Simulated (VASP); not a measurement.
Set up this calculation in VASP 6.6.1, as the native input.

| Property | Result |
| --- | --- |
| Task | single point |
| Functional | BLYP |
| Potentials or basis | VASP PAW PBE potentials, release 64 (Sr_sv, S, O) |
| Cutoff | 520 eV |
| k mesh | 4 × 4 × 4 |
| Occupations | gaussian, width 0.01 eV |
| Spin | no spin polarisation |
| Dipole correction | no |
| Further INCAR settings | ALGO = Normal; EDIFF = 1e-06; NBANDS = 24 |

The structure of Sr2SO lies in POSCAR:

```
Sr2SO
1.0
    4.0432370000      0.0000000000      0.0000000000
    0.0000000000      4.0432370000      0.0000000000
    0.0000000000      0.0000000000      5.7180000000
Sr S O
2 1 1
Direct
    0.0000000000      0.0000000000      0.0000000000
    0.5000000000      0.5000000000      0.5000000000
    0.0000000000      0.0000000000      0.5000000000
    0.5000000000      0.5000000000      0.0000000000
```

The input as run:

INCAR

```
SYSTEM = Sr2SO
PREC = Accurate ; ENCUT = 520
EDIFF = 1E-6 ; ISMEAR = 0
SIGMA = 0.01 ; LREAL = .FALSE.
LASPH = .TRUE. ; NELM = 100
ALGO = Normal ; ISIF = 2
LWAVE = .FALSE. ; LCHARG = .TRUE.
GGA = B5 ; ALDAX = 1.0
AGGAX = 1.0 ; AGGAC = 1.0
ALDAC = 0.0 ; LELF = .TRUE.
LVHAR = .TRUE. ; NBANDS = 24
```

KPOINTS

```
regular mesh
0
G
  4 4 4
  0 0 0
```

Potentials or basis: VASP PAW PBE potentials, release 64 (Sr_sv, S, O).

Command:

```console
$ cat potpaw_PBE.64/Sr_sv/POTCAR potpaw_PBE.64/S/POTCAR potpaw_PBE.64/O/POTCAR > POTCAR
$ mpirun -np 1 vasp_std > vasp.out
```

Results of the run:

| Item | Value |
| --- | --- |
| Pressure | 2.1 GPa |
| Band gap on the k mesh | 2.34 eV |

Caveat: the PAW data sets were made with another functional, which shifts forces and pressure a little.

Wall time 34 s on 1 thread of Intel(R) Xeon(R) 6975P-C (Granite Rapids), on a shared host, peak memory 0.21 GiB.
